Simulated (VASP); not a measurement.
# WSe2 in VASP: single point with PBEsol+D3(BJ)

Aim: the single point of WSe2 with PBEsol+D3(BJ).

All numbers are computed with VASP 6.6.1; they aren't measurements. Logs are shortened: lines on timing, memory, paths and dates and some standing lists are left out, and cuts for length are marked.

**1. The cell of the first run**

The cell holds a slab with vacuum, 3 atoms: a = 3.257 Å, b = 3.257 Å, c = 24.680 Å, α = 90.00°, β = 90.00°, γ = 120.00°.

**2. Single point, PBEsol+D3(BJ)**

Input file INCAR:

```
  PREC = Accurate
  ENCUT = 400
  EDIFF = 1E-6
  ISMEAR = 0
  SIGMA = 0.04
  LREAL = False
  LASPH = True
  NELM = 120
  ALGO = Normal
  ISIF = 2
  LWAVE = False
  LCHARG = True
  LDIPOL = True
  IDIPOL = 3
  DIPOL = 0.5 0.5 0.383
  GGA = PS
  IVDW = 12
  LELF = True
  LVHAR = True
  LVACPOTAV = True
  NBANDS = 20
  GGA_COMPAT = False
  NELMDL = -8
```

Input file KPOINTS:

```
regular mesh
0
Gamma
  12 12 1
```

Input file POSCAR:

```
WSe2
1.0
    3.2573324181      0.0000000000      0.0000000000
   -1.6286662090      2.8209326226      0.0000000000
    0.0000000000      0.0000000000     24.6800000000
Se W
2 1
Direct
    0.6666666667      0.3333333333      0.3148348808
    0.6666666667      0.3333333333      0.4503054354
    0.3333333333      0.6666666667      0.3827680509
```

Potentials or basis: VASP PAW PBE potentials, release 64 (Se, W_sv).

Started as:

```
> cat potpaw_PBE.64/Se/POTCAR potpaw_PBE.64/W_sv/POTCAR > POTCAR
> mpirun -np 1 vasp_std > vasp.out
```

OUTCAR:

```text
PREC = Accurate
   ENCUT = 400
   EDIFF = 1E-6
   ISMEAR = 0
   LREAL = False
   LASPH = True
   NELM = 120
   ISIF = 2
   GGA = PS
   IVDW = 12
   NELMDL = -8
 IVDW          = 12

 ion  position               nearest neighbor table
   1  0.667  0.333  0.315-   3 2.52   3 2.52   3 2.52
   2  0.667  0.333  0.450-   3 2.51   3 2.51   3 2.51
   3  0.333  0.667  0.383-   2 2.51   2 2.51   2 2.51   1 2.52   1 2.52   1 2.52

  LATTYP: Found a hexagonal cell.
 ALAT       =     3.2573324181
 C/A-ratio  =     7.5767520266

  Lattice vectors:

 A1 = (   3.2573324181,   0.0000000000,   0.0000000000)
 A2 = (  -1.6286662090,   2.8209326226,   0.0000000000)
 A3 = (   0.0000000000,   0.0000000000,  24.6800000000)

Analysis of symmetry for initial positions (statically):
=====================================================================
 Subroutine PRICEL returns:
 Original cell was already a primitive cell.

 Routine SETGRP: Setting up the symmetry group for a
 hexagonal supercell.

 Subroutine GETGRP returns: Found  6 space group operations
 (whereof  6 operations were pure point group operations)
 out of a pool of 24 trial point group operations.

The static configuration has the point symmetry C_3v.

Analysis of symmetry for dynamics (positions and initial velocities):
=====================================================================
 Subroutine PRICEL returns:
 Original cell was already a primitive cell.

 Routine SETGRP: Setting up the symmetry group for a
 hexagonal supercell.

 Subroutine GETGRP returns: Found  6 space group operations
 (whereof  6 operations were pure point group operations)
 out of a pool of 24 trial point group operations.

The dynamic configuration has the point symmetry C_3v.

 Subroutine INISYM returns: Found  6 space group operations
 (whereof  6 operations are pure point group operations),
 and found     1 'primitive' translations

----------------------------------------------------------------------------------------

                                     Primitive cell

  volume of cell :     226.7775

  direct lattice vectors                    reciprocal lattice vectors
     3.257332418  0.000000000  0.000000000     0.306999677  0.177246346  0.000000000
    -1.628666209  2.820932623  0.000000000     0.000000000  0.354492692  0.000000000
     0.000000000  0.000000000 24.680000000     0.000000000  0.000000000  0.040518639

  length of vectors
     3.257332418  3.257332418 24.680000000     0.354492692  0.354492692  0.040518639

  position of ions in fractional coordinates (direct lattice)
     0.666666667  0.333333333  0.314834881
     0.666666667  0.333333333  0.450305435
     0.333333333  0.666666667  0.382768051

  ion indices of the primitive-cell ions
   primitive index   ion index
                 1           1
                 2           2
                 3           3

----------------------------------------------------------------------------------------

 KPOINTS: regular mesh

Automatic generation of k-mesh.
 Grid dimensions read from file:
 generate k-points for:   12   12    1

 Generating k-lattice:

  Cartesian coordinates                     Fractional coordinates (reciprocal lattice)
     0.025583306  0.014770529  0.000000000     0.083333333  0.000000000  0.000000000
     0.000000000  0.029541058  0.000000000     0.000000000  0.083333333  0.000000000
     0.000000000  0.000000000  0.040518639     0.000000000  0.000000000  1.000000000

  Length of vectors
     0.029541058  0.029541058  0.040518639

  Shift w.r.t. Gamma in fractional coordinates (k-lattice)
     0.000000000  0.000000000  0.000000000

 Subroutine IBZKPT returns following result:
 ===========================================

 Found     19 irreducible k-points:

 Following reciprocal coordinates:
            Coordinates               Weight
  0.000000  0.000000  0.000000      1.000000
  0.083333  0.000000  0.000000      6.000000
  0.166667  0.000000  0.000000      6.000000
  0.250000  0.000000  0.000000      6.000000
  0.333333  0.000000  0.000000      6.000000
  0.416667  0.000000  0.000000      6.000000
[... 11 lines left out ...]
  0.333333  0.250000  0.000000     12.000000
  0.333333  0.333333  0.000000      2.000000
   k-points           NKPTS =     19   k-points in BZ     NKDIM =     19   number of bands    NBANDS=     20
   number of dos      NEDOS =    301   number of ions     NIONS =      3
   total plane-waves  NPLWV =  93312
   dimension x,y,z NGX =    24 NGY =   24 NGZ =  162
   dimension x,y,z NGXF=    48 NGYF=   48 NGZF=  324
   ions per type =               2   1
   NGX,Y,Z   is equivalent  to a cutoff of  12.25, 12.25, 10.91 a.u.
   NGXF,Y,Z  is equivalent  to a cutoff of  24.50, 24.50, 21.82 a.u.
 SYSTEM =  unknown system
   PREC   = accura    normal or accurate (medium, high low for compatibility)
   ISTART =      0    job   : 0-new  1-cont  2-samecut
   ICHARG =      2    charge: 1-file 2-atom 10-const
   ISPIN  =      1    spin polarized calculation?
   LNONCOLLINEAR =      F non collinear calculations
   LSORBIT =      F    spin-orbit coupling
   LASPH  =      T    aspherical Exc in radial PAW
   ENCUT  =  400.0 eV  29.40 Ry    5.42 a.u.   5.31  5.31 40.25*2*pi/ulx,y,z
   NELM   =    120;   NELMIN=  2; NELMDL= -8     # of ELM steps
   EDIFF  = 0.1E-05   stopping-criterion for ELM
   LREAL  =      F    real-space projection
   EDIFFG = 0.1E-04   stopping-criterion for IOM
   NSW    =      0    number of steps for IOM
   IBRION =     -1    ionic relax: 0-MD 1-quasi-New 2-CG
   NFREE  =      0    steps in history (QN), initial steepest desc. (CG)
   ISIF   =      2    stress and relaxation
   ISYM   =      2    0-nonsym 1-usesym 2-fastsym
   POTIM  = 0.5000    time-step for ionic-motion
   TEBEG  =    0.0;   TEEND  =   0.0 temperature during run
   PSTRESS=    0.0 pullay stress
   NELECT =      26.0000    total number of electrons
   NUPDOWN=      -1.0000    fix difference up-down
   EMIN   =  10.00;   EMAX   =-10.00  energy-range for DOS
   EFERMI =   0.00;   METHOD = LEGACY
   ISMEAR =     0;   SIGMA  =   0.04  broadening in eV -4-tet -1-fermi 0-gaus
   EFERMI_NEDOS =   21; number of points for ismear=-14 and -15
   IALGO  =     38    algorithm
   IMIX   =      4    mixing-type and parameters
     AMIX     =   0.40;   BMIX     =  1.00
     AMIX_MAG =   1.60;   BMIX_MAG =  1.00
  volume/ion in A,a.u.               =      75.59       510.12
  Fermi-wavevector in a.u.,A,eV,Ry     =   0.795303  1.502905  8.605779  0.632507
  Thomas-Fermi vector in A             =   1.901605
   LORBIT       =      0    0 simple, 1 ext, 2 COOP (PROOUT), +10 PAW based schemes
   GGA     = PS    functional components
   LHFCALC =     F    Hartree Fock is set to
   AEXX    =    0.0000 exact exchange contribution
   IVDW    =    12    specifies the selected vdW correction
   LEPSILON=     F    determine dielectric tensor
   LRPA    =     F    only Hartree local field effects (RPA)
 non-spin polarized calculation
 Gauss-broadening in eV      SIGMA  =   0.04
  energy-cutoff  :      400.00
  volume of cell :      226.78
 maximum number of plane-waves:      4156
 NGX is ok and might be reduce to    24
   NGX = 11   NGY = 11   NGZ = 81

 number of electron      25.9999998 magnetization

 dipolmoment           0.000000      0.000000      0.000467 electrons x Angstroem

 Free energy of the ion-electron system (eV)
  ---------------------------------------------------
  ext. energy  EPLUGINS =         0.00000000
  ---------------------------------------------------
  free energy    TOTEN  =       -23.23035739 eV

  energy without entropy =      -23.23035739  energy(sigma->0) =      -23.23035739

 E-fermi :  -1.9885     XC(G=0):  -3.2987

 val. band max:       -2.1977718191   @ k =   0.3333   0.3333   0.0000
 cond. band min:      -0.5095935099   @ k =   0.1667   0.1667   0.0000
 fundamental gap:      1.6881783092
 Fermi energy:        -1.9884654686

 k-point     1 :       0.0000    0.0000    0.0000
  band No.  band energies     occupation
      1     -76.1194      2.00000
      2     -40.3966      2.00000
      3     -40.2338      2.00000
      4     -40.2338      2.00000
      5     -17.1544      2.00000
      6     -15.8384      2.00000
[... 12 lines left out ...]
     19       2.6392      0.00000
     20       2.9976      0.00000

 k-point     2 :       0.0833    0.0000    0.0000
  band No.  band energies     occupation
      1     -76.1186      2.00000
      2     -40.3932      2.00000
      3     -40.2517      2.00000
      4     -40.2379      2.00000
      5     -17.0441      2.00000
      6     -15.7832      2.00000
[... 12 lines left out ...]
     19       2.7807      0.00000
     20       3.2039      0.00000

 k-point     3 :       0.1667    0.0000    0.0000
  band No.  band energies     occupation
      1     -76.1164      2.00000
      2     -40.3838      2.00000
      3     -40.3002      2.00000
      4     -40.2493      2.00000
      5     -16.7275      2.00000
      6     -15.6250      2.00000
[... 12 lines left out ...]
     19       3.1806      0.00000
     20       3.6341      0.00000

 k-point     4 :       0.2500    0.0000    0.0000
  band No.  band energies     occupation
      1     -76.1134      2.00000
      2     -40.3709      2.00000
      3     -40.3659      2.00000
      4     -40.2648      2.00000
      5     -16.2497      2.00000
      6     -15.3888      2.00000
[... 314 lines left out ...]
 k-point    18 :       0.3333    0.2500    0.0000
  band No.  band energies     occupation
      1     -76.1062      2.00000
      2     -40.4500      2.00000
      3     -40.3712      2.00000
      4     -40.3404      2.00000
      5     -14.7963      2.00000
      6     -14.6761      2.00000
[... 12 lines left out ...]
     19       5.0045      0.00000
     20       6.2927      0.00000

 k-point    19 :       0.3333    0.3333    0.0000
  band No.  band energies     occupation
      1     -76.1058      2.00000
      2     -40.4296      2.00000
      3     -40.4025      2.00000
      4     -40.3387      2.00000
      5     -14.7002      2.00000
      6     -14.6239      2.00000
[... 12 lines left out ...]
     19       4.3766      0.00000
     20       6.5315      0.00000

------------------------ aborting loop because EDIFF is reached ----------------------------------------

 Edisp (eV)   -0.86801

 E8    (eV) :    -0.6053

  FORCE on cell =-STRESS in cart. coord.  units (eV):
  Direction    XX          YY          ZZ          XY          YZ          ZX
  --------------------------------------------------------------------------------------
  -------------------------------------------------------------------------------------
  Total      -0.27691    -0.27691     0.33341    -0.00000     0.00000    -0.00000
  in kB      -1.95640    -1.95640     2.35555    -0.00000     0.00000    -0.00000
  external pressure =       -0.52 kB  Pullay stress =        0.00 kB

 VOLUME and BASIS-vectors are now :
 -----------------------------------------------------------------------------
  energy-cutoff  :      400.00
  volume of cell :      226.78
      direct lattice vectors                 reciprocal lattice vectors
     3.257332418  0.000000000  0.000000000     0.306999677  0.177246346  0.000000000
    -1.628666209  2.820932623  0.000000000     0.000000000  0.354492692  0.000000000
     0.000000000  0.000000000 24.680000000     0.000000000  0.000000000  0.040518639

 POSITION                                       TOTAL-FORCE (eV/Angst)
 -----------------------------------------------------------------------------------
      1.62867      0.94031      7.77012         0.000000      0.000000     -0.034232
      1.62867      0.94031     11.11354        -0.000000      0.000000      0.183752
     -0.00000      1.88062      9.44672        -0.000000     -0.000000     -0.149520
 -----------------------------------------------------------------------------------
    total drift:                                0.000000     -0.000000     -0.000185

  FREE ENERGIE OF THE ION-ELECTRON SYSTEM (eV)
  ---------------------------------------------------
  free  energy   TOTEN  =       -24.0983677630 eV

  energy  without entropy=      -24.0983677630  energy(sigma->0) =      -24.09836776

 vacuum level on the upper side and lower side of the slab         2.943         2.934
```

Run time: 93 s. Hardware: 1 thread of Intel Xeon 8481C, shared host; peak memory 0.32 GiB.

What came out:

| Item | Value |
| --- | --- |
| Free energy | -24.0984 eV |
| Largest force | 0.184 eV/Å |
| Band gap on the k mesh | 1.69 eV (least direct gap 1.73 eV) |
| Dispersion energy per atom | -0.289 eV |

Forces in eV/Å, atoms in the order of the input:
```
Se   0.000  0.000 -0.034
Se   0.000  0.000  0.184
W    0.000  0.000 -0.150
```

Caveat: the PAW data sets were made with another functional, which shifts forces and pressure a little; spin-orbit coupling is left out, which moves the levels of the heavy elements.
